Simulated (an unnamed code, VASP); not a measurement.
**Two plane-wave programs on Na4H**

The input INCAR:

```
SYSTEM = Na4H
PREC = Accurate
ENCUT = 400
EDIFF = 1E-6
ISMEAR = 0
SIGMA = 0.1
LREAL = .False.
LASPH = .True.
NELM = 120
ALGO = Normal
ISIF = 2
LWAVE = .False.
LCHARG = .False.
LDIPOL = .True.
IDIPOL = 3
DIPOL = 0.5 0.5 0.310
GGA = PE
NBANDS = 40
GGA_COMPAT = .False.
NELMDL = -8
```

Contents of KPOINTS:

```
Automatic mesh
0
Gamma
  4 4 1
  0 0 0
```

POSCAR

```
Na4H
1.0
    7.2665054626      0.0000000000      0.0000000000
   -2.4221684875      6.8509270508      0.0000000000
    0.0000000000      0.0000000000     20.9665384335
Na H
8 2
Direct
    0.2500000000      0.2500000000      0.1907801811
    0.2500000000      0.7500000000      0.1907801811
    0.7500000000      0.2500000000      0.1907801811
    0.7500000000      0.7500000000      0.1907801811
    0.0000000000      0.0000000000      0.3322693660
    0.0000000000      0.5000000000      0.3322693660
    0.5000000000      0.0000000000      0.3322693660
    0.5000000000      0.5000000000      0.3322693660
    0.1219409038      0.3333333333      0.5039715291
    0.2113924295      0.3333333333      0.5039715291
```

Input for the unnamed code:

```yaml
crystal:
  lattice:
    - [7.2665054626, 0.0, 0.0]
    - [-2.4221684875, 6.8509270508, 0.0]
    - [0.0, 0.0, 20.9665384335]
  atoms:
    - { symbol: Na, position: [0.25, 0.25, 0.1907801811] }
    - { symbol: Na, position: [0.25, 0.75, 0.1907801811] }
    - { symbol: Na, position: [0.75, 0.25, 0.1907801811] }
    - { symbol: Na, position: [0.75, 0.75, 0.1907801811] }
    - { symbol: Na, position: [0.0, 0.0, 0.332269366] }
    - { symbol: Na, position: [0.0, 0.5, 0.332269366] }
    - { symbol: Na, position: [0.5, 0.0, 0.332269366] }
    - { symbol: Na, position: [0.5, 0.5, 0.332269366] }
    - { symbol: H, position: [0.1219409038, 0.3333333333, 0.5039715291] }
    - { symbol: H, position: [0.2113924295, 0.3333333333, 0.5039715291] }
basis:
  ecutwfc: 420
kpoints:
  mp_grid: { grid: [4, 4, 1] }
hamiltonian:
  xc: pbe
scf:
  occupations: { method: gaussian, width: 0.1 }
output:
  forces: true
  eigenvalues: true
efield:
  axis: 3
  dipole_correction: true
  ramp_width: 0.04
```

Alike in both runs: task single point; functional PBE; k mesh 4 × 4 × 1; occupations gaussian, width 0.1 eV; no spin polarisation.

|  | VASP | unnamed code |
| --- | --- | --- |
| version | VASP 6.6.1 | unnamed code |
| potentials or method | VASP PAW PBE potentials, release 64 (Na_pv, H) | scalar-relativistic, plane waves, PAW |
| plane-wave cutoff (eV) | 400 | 420 |
| valence electrons in the cell | 58 | 74 |

|  | VASP | unnamed code | unnamed code less VASP |
| --- | --- | --- | --- |
| gap on the k mesh at the Fermi level (eV) | none | none | - |
| rms of the force components (eV/Å) | 1.260 | 1.253 | -0.0065 |

Atom by atom the forces differ by 0.007 eV/Å (rms over components). A gap of «none» marks a metal or a gap that the smearing closes. VASP's potentials hold 58 valence electrons a cell and the unnamed code's 74, so a difference there can come from the potentials and not from the codes.

Run times:

|  | unnamed code | VASP |
| --- | --- | --- |
| wall time | 22 s | not given |
| run on | 1 thread | 1 core |
| processor | AMD EPYC 7R43 (Zen 3) | AMD EPYC 9755 |
| launch command | `dft run input.yaml --threads 1 --pin off --max-ram 3072MiB --backend cpu --events-out ev --progress --plain --runs-dir out` | `mpirun -np 1 vasp_std > vasp.out` |

Each run was timed once on a shared host, so it is rough. A time includes anything else that the run computed. The unnamed code was a development build. These times show the scale of the cost.
